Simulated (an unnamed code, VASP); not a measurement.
# One calculation of TaS2, two programs

```
S Ta
1.0
     3.31174    0.00000    0.00000
    -1.65587    2.86806    0.00000
     0.00000    0.00000   25.92000
S Ta
2 1
Cartesian
  1.6559 0.9560 7.7972
  1.6559 0.9560 10.9283
  0.0000 1.9120 9.3655
```

Alike in both runs: task single point; functional PBE; dispersion D3(BJ); k mesh 12 × 12 × 1; occupations gaussian, width 0.04 eV; no spin polarisation.

```csv
,VASP,unnamed code
version,VASP 6.6.1,unnamed code
potentials or method,"VASP PAW PBE potentials, release 64 (S, Ta_pv), cutoff 400 eV","scalar-relativistic, plane waves, PAW"
valence electrons in the cell,23,25
```

|  | VASP | unnamed code | unnamed code less VASP |
| --- | --- | --- | --- |
| gap on the k mesh at the Fermi level (eV) | none | none | - |
| rms of the force components (eV/Å) | 0.035 | 0.033 | -0.0020 |

A gap of «none» marks a metal or a gap that the smearing closes. VASP's potentials hold 23 valence electrons a cell and the unnamed code's 25, so a difference there can come from the potentials and not from the codes.

Spin-orbit coupling is off throughout.

Cost of the runs:

|  | VASP | unnamed code |
| --- | --- | --- |
| wall time | not given | 5.3 s |
| run on | 1 core | 2 threads |
| processor | Intel Xeon 8259CL | Intel Xeon Platinum 8259CL (Skylake/Cascade Lake) |
| launch command | `mpirun -np 1 vasp_std > vasp.out` | `dft run input.yaml --threads 2 --pin off --max-ram 5120MiB --backend cpu --events-out ev --progress --plain --runs-dir out` |

Each run was timed once on a shared host, so it is rough. A run may also have computed things that aren't shown. The unnamed code was a development build. These times show the scale of the cost.
